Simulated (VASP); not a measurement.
# Ti (Fm-3m) in VASP: notebook

Aim: see how the results for Ti move with the level of theory and the settings. Levels: BLYP+D3(BJ), LDA, r2SCAN+D4. Tasks: single point.

Everything below comes from runs of VASP 6.6.1. Logs are shortened: lines on timing, memory, paths and dates and some standing lists are left out, and cuts for length are marked.

**1. The cell of the first run**

It takes space group Fm-3m (No. 225, cubic). The conventional cell has a = 3.961 Å, b = 3.961 Å, c = 3.961 Å, α = 90.00°, β = 90.00°, γ = 90.00°. Within 3.7 Å of Ti (site symmetry m-3m) lie 12 Ti at 2.80 Å.

This isn't the form of Ti at room conditions, which is hcp.

**2. Single point, BLYP+D3(BJ)**

Contents of INCAR:

```
SYSTEM = Ti
PREC = Accurate ; ENCUT = 500
EDIFF = 1E-6 ; ISMEAR = -1
SIGMA = 0.05 ; LREAL = .FALSE.
LASPH = .TRUE. ; NELM = 120
ALGO = Normal ; ISIF = 2
LWAVE = .FALSE. ; LCHARG = .FALSE.
GGA = B5 ; ALDAX = 1.0
AGGAX = 1.0 ; AGGAC = 1.0
ALDAC = 0.0 ; IVDW = 12
VDW_S6 = 1.0 ; VDW_S8 = 2.6996
VDW_A1 = 0.4298 ; VDW_A2 = 4.2359
NBANDS = 12 ; GGA_COMPAT = .FALSE.
```

Contents of KPOINTS:

```
Automatic mesh
0
G
  15 15 15
  0 0 0
```

Contents of POSCAR:

```
Ti
1.0
    0.0000000000      1.9805357276      1.9805357276
    1.9805357276      0.0000000000      1.9805357276
    1.9805357276      1.9805357276      0.0000000000
Ti
1
Direct
    0.0000000000      0.0000000000      0.0000000000
```

Potentials or basis: VASP PAW PBE potentials, release 64 (Ti_sv).

Launch:

```sh
$ cat potpaw_PBE.64/Ti_sv/POTCAR > POTCAR
$ mpirun -np 1 vasp_std > vasp.out
```

OUTCAR:

```text
SYSTEM = Ti
   PREC = Accurate
   ENCUT = 500
   EDIFF = 1E-6
   ISMEAR = -1
   LREAL = .FALSE.
   LASPH = .TRUE.
   NELM = 120
   ISIF = 2
   GGA = B5
   IVDW = 12
 IVDW          = 12

 ion  position               nearest neighbor table
   1  0.000  0.000  0.000-

  LATTYP: Found a face centered cubic cell.
 ALAT       =     3.9610714552

  Lattice vectors:

 A1 = (   0.0000000000,   1.9805357276,   1.9805357276)
 A2 = (   1.9805357276,   0.0000000000,   1.9805357276)
 A3 = (   1.9805357276,   1.9805357276,   0.0000000000)

Analysis of symmetry for initial positions (statically):
=====================================================================
 Subroutine PRICEL returns:
 Original cell was already a primitive cell.

 Routine SETGRP: Setting up the symmetry group for a
 face centered cubic supercell.

 Subroutine GETGRP returns: Found 48 space group operations
 (whereof 48 operations were pure point group operations)
 out of a pool of 48 trial point group operations.

The static configuration has the point symmetry O_h .

Analysis of symmetry for dynamics (positions and initial velocities):
=====================================================================
 Subroutine PRICEL returns:
 Original cell was already a primitive cell.

 Routine SETGRP: Setting up the symmetry group for a
 face centered cubic supercell.

 Subroutine GETGRP returns: Found 48 space group operations
 (whereof 48 operations were pure point group operations)
 out of a pool of 48 trial point group operations.

The dynamic configuration has the point symmetry O_h .

 Subroutine INISYM returns: Found 48 space group operations
 (whereof 48 operations are pure point group operations),
 and found     1 'primitive' translations

----------------------------------------------------------------------------------------

                                     Primitive cell

  volume of cell :      15.5374

  direct lattice vectors                    reciprocal lattice vectors
     0.000000000  1.980535728  1.980535728    -0.252456945  0.252456945  0.252456945
     1.980535728  0.000000000  1.980535728     0.252456945 -0.252456945  0.252456945
     1.980535728  1.980535728  0.000000000     0.252456945  0.252456945 -0.252456945

  length of vectors
     2.800900487  2.800900487  2.800900487     0.437268256  0.437268256  0.437268256

  position of ions in fractional coordinates (direct lattice)
     0.000000000  0.000000000  0.000000000

  ion indices of the primitive-cell ions
   primitive index   ion index
                 1           1

----------------------------------------------------------------------------------------

 KPOINTS: Automatic mesh

Automatic generation of k-mesh.
 Grid dimensions read from file:
 generate k-points for:   15   15   15

 Generating k-lattice:

  Cartesian coordinates                     Fractional coordinates (reciprocal lattice)
    -0.016830463  0.016830463  0.016830463     0.066666667  0.000000000  0.000000000
     0.016830463 -0.016830463  0.016830463     0.000000000  0.066666667  0.000000000
     0.016830463  0.016830463 -0.016830463     0.000000000  0.000000000  0.066666667

  Length of vectors
     0.029151217  0.029151217  0.029151217

  Shift w.r.t. Gamma in fractional coordinates (k-lattice)
     0.000000000  0.000000000  0.000000000

 Subroutine IBZKPT returns following result:
 ===========================================

 Found    120 irreducible k-points:

 Following reciprocal coordinates:
            Coordinates               Weight
  0.000000  0.000000  0.000000      1.000000
  0.066667  0.000000  0.000000      8.000000
  0.133333  0.000000  0.000000      8.000000
  0.200000  0.000000  0.000000      8.000000
  0.266667  0.000000  0.000000      8.000000
  0.333333  0.000000  0.000000      8.000000
[... 16 lines left out ...]
  0.133333  0.133333  0.000000      6.000000
  0.200000  0.133333  0.000000     24.000000
 [... further k-points ...]
   k-points           NKPTS =    120   k-points in BZ     NKDIM =    120   number of bands    NBANDS=     12
   number of dos      NEDOS =    301   number of ions     NIONS =      1
   total plane-waves  NPLWV =   8000
   dimension x,y,z NGX =    20 NGY =   20 NGZ =   20
   dimension x,y,z NGXF=    40 NGYF=   40 NGZF=   40
   ions per type =               1
   NGX,Y,Z   is equivalent  to a cutoff of  11.87, 11.87, 11.87 a.u.
   NGXF,Y,Z  is equivalent  to a cutoff of  23.74, 23.74, 23.74 a.u.
 SYSTEM =  Ti
   PREC   = accura    normal or accurate (medium, high low for compatibility)
   ISTART =      0    job   : 0-new  1-cont  2-samecut
   ICHARG =      2    charge: 1-file 2-atom 10-const
   ISPIN  =      1    spin polarized calculation?
   LNONCOLLINEAR =      F non collinear calculations
   LSORBIT =      F    spin-orbit coupling
   LASPH  =      T    aspherical Exc in radial PAW
   ENCUT  =  500.0 eV  36.75 Ry    6.06 a.u.   5.11  5.11  5.11*2*pi/ulx,y,z
   NELM   =    120;   NELMIN=  2; NELMDL= -5     # of ELM steps
   EDIFF  = 0.1E-05   stopping-criterion for ELM
   LREAL  =      F    real-space projection
   EDIFFG = 0.1E-04   stopping-criterion for IOM
   NSW    =      0    number of steps for IOM
   IBRION =     -1    ionic relax: 0-MD 1-quasi-New 2-CG
   NFREE  =      0    steps in history (QN), initial steepest desc. (CG)
   ISIF   =      2    stress and relaxation
   ISYM   =      2    0-nonsym 1-usesym 2-fastsym
   POTIM  = 0.5000    time-step for ionic-motion
   TEBEG  =    0.0;   TEEND  =   0.0 temperature during run
   PSTRESS=    0.0 pullay stress
   NELECT =      12.0000    total number of electrons
   NUPDOWN=      -1.0000    fix difference up-down
   EMIN   =  10.00;   EMAX   =-10.00  energy-range for DOS
   EFERMI =   0.00;   METHOD = LEGACY
   ISMEAR =    -1;   SIGMA  =   0.05  broadening in eV -4-tet -1-fermi 0-gaus
   EFERMI_NEDOS =   21; number of points for ismear=-14 and -15
   IALGO  =     38    algorithm
   IMIX   =      4    mixing-type and parameters
     AMIX     =   0.40;   BMIX     =  1.00
     AMIX_MAG =   1.60;   BMIX_MAG =  1.00
  volume/ion in A,a.u.               =      15.54       104.85
  Fermi-wavevector in a.u.,A,eV,Ry     =   1.502021  2.838407 30.695641  2.256066
  Thomas-Fermi vector in A             =   2.613316
   LORBIT       =      0    0 simple, 1 ext, 2 COOP (PROOUT), +10 PAW based schemes
   GGA     = B5    functional components
   LHFCALC =     F    Hartree Fock is set to
   AEXX    =    0.0000 exact exchange contribution
   IVDW    =    12    specifies the selected vdW correction
   LEPSILON=     F    determine dielectric tensor
   LRPA    =     F    only Hartree local field effects (RPA)
 non-spin polarized calculation
  energy-cutoff  :      500.00
  volume of cell :       15.54
 maximum number of plane-waves:       411
   NGX = 11   NGY = 11   NGZ = 11

 number of electron      12.0000004 magnetization

 Free energy of the ion-electron system (eV)
  ---------------------------------------------------
  ext. energy  EPLUGINS =         0.00000000
  ---------------------------------------------------
  free energy    TOTEN  =        -6.61078050 eV

  energy without entropy =       -6.59728059  energy(sigma->0) =       -6.60403054

 E-fermi :   9.9442     XC(G=0): -11.4832

 val. band max:        9.9415527026   @ k =   0.4667   0.1333   0.0667
 cond. band min:       9.9617927702   @ k =  -0.2000   0.0667   0.0000
 fundamental gap:      0.0202400676
 Fermi energy:         9.9442197134

 k-point     1 :       0.0000    0.0000    0.0000
  band No.  band energies     occupation
      1     -46.4040      2.00000
      2     -22.2726      2.00000
      3     -22.2726      2.00000
      4     -22.2726      2.00000
      5       3.8071      2.00000
      6      10.7869      0.00000
      7      10.7869      0.00000
      8      10.7869      0.00000
      9      12.6725      0.00000
     10      12.6725      0.00000
     11      25.9380      0.00000
     12      31.0131      0.00000

 k-point     2 :       0.0667    0.0000    0.0000
  band No.  band energies     occupation
      1     -46.3956      2.00000
      2     -22.3159      2.00000
      3     -22.2779      2.00000
      4     -22.2779      2.00000
      5       3.9669      2.00000
      6      10.6871      0.00000
      7      10.8463      0.00000
      8      10.8463      0.00000
      9      12.6331      0.00000
     10      12.6331      0.00000
     11      26.1021      0.00000
     12      29.8554      0.00000

 k-point     3 :       0.1333    0.0000    0.0000
  band No.  band energies     occupation
      1     -46.3720      2.00000
      2     -22.4375      2.00000
      3     -22.2927      2.00000
      4     -22.2927      2.00000
      5       4.4265      2.00000
      6      10.4308      0.00012
      7      10.9893      0.00000
      8      10.9893      0.00000
      9      12.5587      0.00000
     10      12.5587      0.00000
     11      26.3935      0.00000
     12      27.9841      0.00000
[... 286 lines left out ...]
 k-point    23 :       0.1333    0.1333    0.0000
  band No.  band energies     occupation
      1     -46.3615      2.00000
      2     -22.4332      2.00000
      3     -22.3284      2.00000
      4     -22.3284      2.00000
      5       4.6268      2.00000
      6      10.1801      0.01772
      7      11.1798      0.00000
      8      11.1798      0.00000
      9      12.0765      0.00000
     10      12.8616      0.00000
     11      26.7584      0.00000
     12      28.6337      0.00000

 k-point    24 :       0.2000    0.1333    0.0000
  band No.  band energies     occupation
      1     -46.3355      2.00000
      2     -22.5477      2.00000
      3     -22.3566      2.00000
      4     -22.3490      2.00000
      5       5.1396      2.00000
      6       9.8926      1.47443
      7      11.2957      0.00000
      8      11.3729      0.00000
      9      11.9325      0.00000
     10      12.9589      0.00000
     11      26.8564      0.00000
     12      27.4964      0.00000

 [... further k-points ...]

------------------------ aborting loop because EDIFF is reached ----------------------------------------

 Edisp (eV)   -1.60011

 E8    (eV) :    -1.2225

  FORCE on cell =-STRESS in cart. coord.  units (eV):
  Direction    XX          YY          ZZ          XY          YZ          ZX
  --------------------------------------------------------------------------------------
  -------------------------------------------------------------------------------------
  Total      -0.02634    -0.02634    -0.02634    -0.00000     0.00000    -0.00000
  in kB      -2.71640    -2.71640    -2.71640    -0.00000     0.00000    -0.00000
  external pressure =       -2.72 kB  Pullay stress =        0.00 kB

 VOLUME and BASIS-vectors are now :
 -----------------------------------------------------------------------------
  energy-cutoff  :      500.00
  volume of cell :       15.54
      direct lattice vectors                 reciprocal lattice vectors
     0.000000000  1.980535728  1.980535728    -0.252456945  0.252456945  0.252456945
     1.980535728  0.000000000  1.980535728     0.252456945 -0.252456945  0.252456945
     1.980535728  1.980535728  0.000000000     0.252456945  0.252456945 -0.252456945

 POSITION                                       TOTAL-FORCE (eV/Angst)
 -----------------------------------------------------------------------------------
      0.00000      0.00000      0.00000         0.000000      0.000000      0.000000
 -----------------------------------------------------------------------------------
    total drift:                                0.000000      0.000000      0.000000

  FREE ENERGIE OF THE ION-ELECTRON SYSTEM (eV)
  ---------------------------------------------------
  free  energy   TOTEN  =        -8.2108924091 eV

  energy  without entropy=       -8.1973925068  energy(sigma->0) =       -8.20414246
```

Wall time 34 s (1 thread of Intel Xeon 8259CL, shared host); peak memory 0.15 GiB.

What came out:

```
Free energy                : -8.2109 eV
Pressure                   : -0.3 GPa
Band gap on the k mesh     : zero (bands 6 and 7 overlap by 1.21 eV)
Dispersion energy per atom : -1.600 eV
```

Levels at points of the mesh, in eV from the Fermi level:
```
           k point  band 3  band 4  band 5  band 6  band 7  band 8  band 9  band 10
(0.00, 0.00, 0.00)  -32.22  -32.22   -6.14    0.84    0.84    0.84    2.73     2.73
```

Caveat: the dispersion term is far too large for a dense solid, which distorts pressure and volume; the PAW data sets were made with another functional, which shifts forces and pressure a little.

(Continued in part 2 of 2.)

The gap in the log of VASP goes by the Fermi energy; the results here count the filled bands.